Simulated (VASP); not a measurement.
A run of VASP 6.6.1:

File INCAR:

```
SYSTEM = TiTe2
PREC = Accurate
ENCUT = 500
EDIFF = 1E-6
ISMEAR = 0
SIGMA = 0.1
LREAL = .FALSE.
LASPH = .TRUE.
NELM = 120
ALGO = Normal
ISIF = 2
LWAVE = .FALSE.
LCHARG = .FALSE.
GGA = PE
NBANDS = 19
GGA_COMPAT = .FALSE.
```

Contents of KPOINTS:

```
regular mesh
0
G
  6 6 6
  0 0 0
```

File POSCAR:

```
TiTe2
1.0
   -2.3707002982      2.3707002982      3.8881922629
    2.3707002982     -2.3707002982      3.8881922629
    2.3707002982      2.3707002982     -3.8881922629
Ti Te
1 2
Direct
    0.0000000000      0.0000000000      0.0000000000
    0.5930000000      0.5930000000      0.0000000000
    0.4070000000      0.4070000000      0.0000000000
```

Potentials or basis: VASP PAW PBE potentials, release 64 (Ti_sv, Te).

The run is started by

```console
$ cat potpaw_PBE.64/Ti_sv/POTCAR potpaw_PBE.64/Te/POTCAR > POTCAR
$ mpirun -np 1 vasp_std > vasp.out
```

Hardware: 1 thread of Intel(R) Xeon(R) Processor (Emerald Rapids), on a shared host.

Task: How long does it take, and how much memory?

Result: Run time: 79 s on 1 thread of Intel(R) Xeon(R) Processor (Emerald Rapids), with other jobs on the host, peak memory 0.26 GiB. Counts: scf iterations 20, k points 30.
